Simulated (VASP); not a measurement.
# Se (P3_121) in VASP: single point with LDA

Aim: the single point of Se with LDA.

All numbers are computed with VASP 6.6.1; they aren't measurements. Logs are shortened: lines on timing, memory, paths and dates and some standing lists are left out, and cuts for length are marked.

## (1) The cell of the first run

Symmetry: P3_121, No. 152, trigonal system. Conventional cell: a = 3.948 Å, b = 3.948 Å, c = 5.119 Å, α = 90.00°, β = 90.00°, γ = 120.00°. Within 3.2 Å of Se (site symmetry 2) lie 6 Se at 2.44 to 3.10 Å.

## (2) Single point, LDA

INCAR

```
SYSTEM = Se
PREC = Accurate ; ENCUT = 500
EDIFF = 1E-6 ; ISMEAR = -1
SIGMA = 0.05 ; LREAL = .False.
LASPH = .True. ; NELM = 120
ALGO = Normal ; ISIF = 2
LWAVE = .False. ; LCHARG = .False.
GGA = CA ; NBANDS = 16
GGA_COMPAT = .False.
```

KPOINTS

```
regular mesh
0
Gamma
  9 9 7
  0 0 0
```

POSCAR

```
Se
1.0
    3.9483410428      0.0000000000      0.0000000000
   -1.9741705214      3.4193636459      0.0000000000
    0.0000000000      0.0000000000      5.1187793147
Se
3
Direct
    0.2553375950      0.0000000000      0.3333333333
    0.0000000000      0.2553375950      0.6666666667
    0.7446624050      0.7446624050      0.0000000000
```

Potentials or basis: VASP PAW LDA potentials, release 64 (Se).

Launch:

```console
> cat potpaw_LDA.64/Se/POTCAR > POTCAR
> mpirun -np 1 vasp_std > vasp.out
```

OUTCAR:

```text
SYSTEM = Se
   PREC = Accurate
   ENCUT = 500
   EDIFF = 1E-6
   ISMEAR = -1
   LREAL = .False.
   LASPH = .True.
   NELM = 120
   ISIF = 2
   GGA = CA

 ion  position               nearest neighbor table
   1  0.255  0.000  0.333-   3 2.44   2 2.44
   2  0.000  0.255  0.667-   3 2.44   1 2.44
   3  0.745  0.745  0.000-   1 2.44   2 2.44

  LATTYP: Found a hexagonal cell.
 ALAT       =     3.9483410428
 C/A-ratio  =     1.2964379873

  Lattice vectors:

 A1 = (   3.9483410428,   0.0000000000,   0.0000000000)
 A2 = (  -1.9741705214,   3.4193636459,   0.0000000000)
 A3 = (   0.0000000000,   0.0000000000,   5.1187793147)

Analysis of symmetry for initial positions (statically):
=====================================================================
 Subroutine PRICEL returns:
 Original cell was already a primitive cell.

 Routine SETGRP: Setting up the symmetry group for a
 hexagonal supercell.

 Subroutine GETGRP returns: Found  6 space group operations
 (whereof  2 operations were pure point group operations)
 out of a pool of 24 trial point group operations.

The static configuration has the point symmetry C_2 .
 The point group associated with its full space group is D_3 .

Analysis of symmetry for dynamics (positions and initial velocities):
=====================================================================
 Subroutine PRICEL returns:
 Original cell was already a primitive cell.

 Routine SETGRP: Setting up the symmetry group for a
 hexagonal supercell.

 Subroutine GETGRP returns: Found  6 space group operations
 (whereof  2 operations were pure point group operations)
 out of a pool of 24 trial point group operations.

The dynamic configuration has the point symmetry C_2 .
 The point group associated with its full space group is D_3 .

 Subroutine INISYM returns: Found  6 space group operations
 (whereof  2 operations are pure point group operations),
 and found     1 'primitive' translations

----------------------------------------------------------------------------------------

                                     Primitive cell

  volume of cell :      69.1077

  direct lattice vectors                    reciprocal lattice vectors
     3.948341043  0.000000000  0.000000000     0.253270928  0.146226038  0.000000000
    -1.974170521  3.419363646  0.000000000     0.000000000  0.292452077  0.000000000
     0.000000000  0.000000000  5.118779315     0.000000000  0.000000000  0.195359077

  length of vectors
     3.948341043  3.948341043  5.118779315     0.292452077  0.292452077  0.195359077

  position of ions in fractional coordinates (direct lattice)
     0.255337595  0.000000000  0.333333333
     0.000000000  0.255337595  0.666666667
     0.744662405  0.744662405  0.000000000

  ion indices of the primitive-cell ions
   primitive index   ion index
                 1           1
                 2           2
                 3           3

----------------------------------------------------------------------------------------

 KPOINTS: regular mesh

Automatic generation of k-mesh.
 Grid dimensions read from file:
 generate k-points for:    9    9    7

 Generating k-lattice:

  Cartesian coordinates                     Fractional coordinates (reciprocal lattice)
     0.028141214  0.016247338  0.000000000     0.111111111  0.000000000  0.000000000
     0.000000000  0.032494675  0.000000000     0.000000000  0.111111111  0.000000000
     0.000000000  0.000000000  0.027908440     0.000000000  0.000000000  0.142857143

  Length of vectors
     0.032494675  0.032494675  0.027908440

  Shift w.r.t. Gamma in fractional coordinates (k-lattice)
     0.000000000  0.000000000  0.000000000

 Subroutine IBZKPT returns following result:
 ===========================================

 Found     69 irreducible k-points:

 Following reciprocal coordinates:
            Coordinates               Weight
  0.000000  0.000000  0.000000      1.000000
  0.111111  0.000000  0.000000      6.000000
  0.222222  0.000000  0.000000      6.000000
  0.333333  0.000000  0.000000      6.000000
  0.444444  0.000000  0.000000      6.000000
  0.111111  0.111111  0.000000      6.000000
[... 16 lines left out ...]
  0.222222  0.111111  0.142857     12.000000
 -0.111111  0.333333  0.142857     12.000000
 [... further k-points ...]
   k-points           NKPTS =     69   k-points in BZ     NKDIM =     69   number of bands    NBANDS=     16
   number of dos      NEDOS =    301   number of ions     NIONS =      3
   total plane-waves  NPLWV =  36000
   dimension x,y,z NGX =    30 NGY =   30 NGZ =   40
   dimension x,y,z NGXF=    60 NGYF=   60 NGZF=   80
   ions per type =               3
   NGX,Y,Z   is equivalent  to a cutoff of  12.63, 12.63, 12.99 a.u.
   NGXF,Y,Z  is equivalent  to a cutoff of  25.26, 25.26, 25.98 a.u.
 SYSTEM =  Se
   PREC   = accura    normal or accurate (medium, high low for compatibility)
   ISTART =      0    job   : 0-new  1-cont  2-samecut
   ICHARG =      2    charge: 1-file 2-atom 10-const
   ISPIN  =      1    spin polarized calculation?
   LNONCOLLINEAR =      F non collinear calculations
   LSORBIT =      F    spin-orbit coupling
   LASPH  =      T    aspherical Exc in radial PAW
   ENCUT  =  500.0 eV  36.75 Ry    6.06 a.u.   7.20  7.20  9.33*2*pi/ulx,y,z
   NELM   =    120;   NELMIN=  2; NELMDL= -5     # of ELM steps
   EDIFF  = 0.1E-05   stopping-criterion for ELM
   LREAL  =      F    real-space projection
   EDIFFG = 0.1E-04   stopping-criterion for IOM
   NSW    =      0    number of steps for IOM
   IBRION =     -1    ionic relax: 0-MD 1-quasi-New 2-CG
   NFREE  =      0    steps in history (QN), initial steepest desc. (CG)
   ISIF   =      2    stress and relaxation
   ISYM   =      2    0-nonsym 1-usesym 2-fastsym
   POTIM  = 0.5000    time-step for ionic-motion
   TEBEG  =    0.0;   TEEND  =   0.0 temperature during run
   PSTRESS=    0.0 pullay stress
   NELECT =      18.0000    total number of electrons
   NUPDOWN=      -1.0000    fix difference up-down
   EMIN   =  10.00;   EMAX   =-10.00  energy-range for DOS
   EFERMI =   0.00;   METHOD = LEGACY
   ISMEAR =    -1;   SIGMA  =   0.05  broadening in eV -4-tet -1-fermi 0-gaus
   EFERMI_NEDOS =   21; number of points for ismear=-14 and -15
   IALGO  =     38    algorithm
   IMIX   =      4    mixing-type and parameters
     AMIX     =   0.40;   BMIX     =  1.00
     AMIX_MAG =   1.60;   BMIX_MAG =  1.00
  volume/ion in A,a.u.               =      23.04       155.45
  Fermi-wavevector in a.u.,A,eV,Ry     =   1.045499  1.975706 14.872090  1.093068
  Thomas-Fermi vector in A             =   2.180297
   LORBIT       =      0    0 simple, 1 ext, 2 COOP (PROOUT), +10 PAW based schemes
   GGA     = CA    functional components
   LHFCALC =     F    Hartree Fock is set to
   AEXX    =    0.0000 exact exchange contribution
   IVDW    =     0    specifies the selected vdW correction
   LEPSILON=     F    determine dielectric tensor
   LRPA    =     F    only Hartree local field effects (RPA)
 non-spin polarized calculation
  energy-cutoff  :      500.00
  volume of cell :       69.11
 maximum number of plane-waves:      1775
 NGX is ok and might be reduce to    30

 number of electron      18.0000000 magnetization

 Free energy of the ion-electron system (eV)
  ---------------------------------------------------
  ext. energy  EPLUGINS =         0.00000000
  ---------------------------------------------------
  free energy    TOTEN  =       -12.47739752 eV

  energy without entropy =      -12.47734999  energy(sigma->0) =      -12.47737375

 E-fermi :   4.7612     XC(G=0): -10.0086

 val. band max:        4.4497189439   @ k =   0.3333   0.3333   0.4286
 cond. band min:       5.0421138040   @ k =   0.3333   0.3333   0.4286
 fundamental gap:      0.5923948601
 Fermi energy:         4.7612096013

 k-point     1 :       0.0000    0.0000    0.0000
  band No.  band energies     occupation
      1     -11.9238      2.00000
      2      -7.7190      2.00000
      3      -7.7190      2.00000
      4       0.6735      2.00000
      5       1.0095      2.00000
      6       1.0095      2.00000
[... 8 lines left out ...]
     15      11.4533      0.00000
     16      12.6281      0.00000

 k-point     2 :       0.1111    0.0000    0.0000
  band No.  band energies     occupation
      1     -11.8273      2.00000
      2      -7.7511      2.00000
      3      -7.6905      2.00000
      4      -0.0279      2.00000
      5       0.5726      2.00000
      6       0.9063      2.00000
[... 8 lines left out ...]
     15      11.9226      0.00000
     16      12.5264      0.00000

 k-point     3 :       0.2222    0.0000    0.0000
  band No.  band energies     occupation
      1     -11.5540      2.00000
      2      -7.8874      2.00000
      3      -7.6145      2.00000
      4      -0.9157      2.00000
      5      -0.0458      2.00000
      6       0.5480      2.00000
[... 8 lines left out ...]
     15      12.4862      0.00000
     16      13.1425      0.00000

 k-point     4 :       0.3333    0.0000    0.0000
  band No.  band energies     occupation
      1     -11.1660      2.00000
      2      -8.1735      2.00000
      3      -7.5208      2.00000
      4      -1.3675      2.00000
      5      -0.5384      2.00000
      6       0.2413      2.00000
[... 8 lines left out ...]
     15      13.4361      0.00000
     16      14.2742      0.00000

 k-point     5 :       0.4444    0.0000    0.0000
  band No.  band energies     occupation
      1     -10.8287      2.00000
      2      -8.4793      2.00000
      3      -7.4553      2.00000
      4      -1.4217      2.00000
      5      -0.8000      2.00000
      6       0.2059      2.00000
[... 8 lines left out ...]
     15      14.8417      0.00000
     16      15.3365      0.00000

 k-point     6 :       0.1111    0.1111    0.0000
  band No.  band energies     occupation
      1     -11.6421      2.00000
      2      -7.8195      2.00000
      3      -7.6556      2.00000
      4      -0.6298      2.00000
      5      -0.1566      2.00000
      6       0.9542      2.00000
[... 8 lines left out ...]
     15      12.4557      0.00000
     16      12.7036      0.00000

 k-point     7 :       0.2222    0.1111    0.0000
  band No.  band energies     occupation
      1     -11.3075      2.00000
      2      -8.0042      2.00000
      3      -7.6107      2.00000
      4      -1.1743      2.00000
      5      -0.6644      2.00000
      6       0.6725      2.00000
[... 8 lines left out ...]
     15      13.1245      0.00000
     16      13.6925      0.00000

 k-point     8 :       0.3333    0.1111    0.0000
  band No.  band energies     occupation
      1     -10.9267      2.00000
      2      -8.3031      2.00000
      3      -7.5670      2.00000
      4      -1.3642      2.00000
      5      -0.8590      2.00000
      6       0.3446      2.00000
[... 8 lines left out ...]
     15      14.2398      0.00000
     16      14.7226      0.00000

 k-point     9 :       0.4444    0.1111    0.0000
  band No.  band energies     occupation
      1     -10.7347      2.00000
      2      -8.4771      2.00000
      3      -7.5486      2.00000
      4      -1.3457      2.00000
      5      -0.8935      2.00000
      6       0.4063      2.00000
[... 8 lines left out ...]
     15      14.1739      0.00000
     16      15.4130      0.00000
[... 172 lines left out ...]
 k-point    19 :       0.0000    0.3333    0.1429
  band No.  band energies     occupation
      1     -11.0748      2.00000
      2      -8.6776      2.00000
      3      -7.0503      2.00000
      4      -1.5362      2.00000
      5      -0.8496      2.00000
      6       0.3136      2.00000
[... 8 lines left out ...]
     15      13.7134      0.00000
     16      14.3743      0.00000

 k-point    20 :       0.4444    0.0000    0.1429
  band No.  band energies     occupation
      1     -10.7583      2.00000
      2      -8.6365      2.00000
      3      -7.4192      2.00000
      4      -1.1917      2.00000
      5      -1.0760      2.00000
      6       0.2911      2.00000
[... 8 lines left out ...]
     15      14.1843      0.00000
     16      14.6776      0.00000

 k-point    21 :       0.0000    0.4444    0.1429
  band No.  band energies     occupation
      1     -10.7460      2.00000
      2      -8.7425      2.00000
      3      -7.2653      2.00000
      4      -1.5672      2.00000
      5      -1.1140      2.00000
      6       0.1606      2.00000
[... 8 lines left out ...]
     15      14.5359      0.00000
     16      15.2358      0.00000

 k-point    22 :       0.1111    0.1111    0.1429
  band No.  band energies     occupation
      1     -11.5507      2.00000
      2      -8.6388      2.00000
      3      -6.8659      2.00000
      4      -0.5617      2.00000
      5      -0.1637      2.00000
      6       0.9553      2.00000
[... 8 lines left out ...]
     15      12.2957      0.00000
     16      12.7628      0.00000

 k-point    23 :       0.2222    0.1111    0.1429
  band No.  band energies     occupation
      1     -11.2238      2.00000
      2      -8.5423      2.00000
      3      -7.1670      2.00000
      4      -1.0422      2.00000
      5      -0.5079      2.00000
      6       0.7498      2.00000
[... 8 lines left out ...]
     15      12.8558      0.00000
     16      13.2779      0.00000

 k-point    24 :      -0.1111    0.3333    0.1429
  band No.  band energies     occupation
      1     -11.2179      2.00000
      2      -8.6184      2.00000
      3      -7.0406      2.00000
      4      -1.2825      2.00000
      5      -0.6794      2.00000
      6       0.5584      2.00000
[... 8 lines left out ...]
     15      13.4076      0.00000
     16      14.1252      0.00000

 [... further k-points ...]
[... 5 lines left out ...]
  --------------------------------------------------------------------------------------
  -------------------------------------------------------------------------------------
  Total        0.0674486      0.0674486      0.1383044     -0.0000000      0.0000000     -0.0000000
  in kB        1.5637130      1.5637130      3.2064192     -0.0000000      0.0000000     -0.0000000
  external PRESSURE =       2.1112817 kB  Pullay stress =       0.0000000 kB

 VOLUME and BASIS-vectors are now :
 -----------------------------------------------------------------------------
  energy-cutoff  :      500.00
  volume of cell :       69.11
      direct lattice vectors                 reciprocal lattice vectors
     3.948341043  0.000000000  0.000000000     0.253270928  0.146226038  0.000000000
    -1.974170521  3.419363646  0.000000000     0.000000000  0.292452077  0.000000000
     0.000000000  0.000000000  5.118779315     0.000000000  0.000000000  0.195359077

 POSITION                                       TOTAL-FORCE (eV/Angst)
 -----------------------------------------------------------------------------------
      1.00816      0.00000      1.70626         0.034345      0.000000      0.000000
     -0.50408      0.87309      3.41252        -0.017172      0.029743     -0.000000
      1.47009      2.54627      0.00000        -0.017172     -0.029743     -0.000000
 -----------------------------------------------------------------------------------
    total drift:                               -0.000000     -0.000000      0.000000

  FREE ENERGIE OF THE ION-ELECTRON SYSTEM (eV)
  ---------------------------------------------------
  free  energy   TOTEN  =       -12.4773975173 eV

  energy  without entropy=      -12.4773499864  energy(sigma->0) =      -12.47737375
```

It used 60 s of CPU time on 1 thread of Intel Xeon 8481C, with other jobs on the host.

What came out:

```yaml
Free_energy: -12.4774 eV
Pressure: 0.2 GPa
Largest_force: 0.034 eV/Å
Band_gap_on_the_k_mesh: 0.59 eV
```

Forces on the atoms (eV/Å):
```
Se   0.034  0.000  0.000
Se  -0.017  0.030  0.000
Se  -0.017 -0.030  0.000
```

Stress tensor (GPa, compression positive):
```
0.16 0.00 0.00
0.00 0.16 0.00
0.00 0.00 0.32
```

A k mesh can miss the band edges.
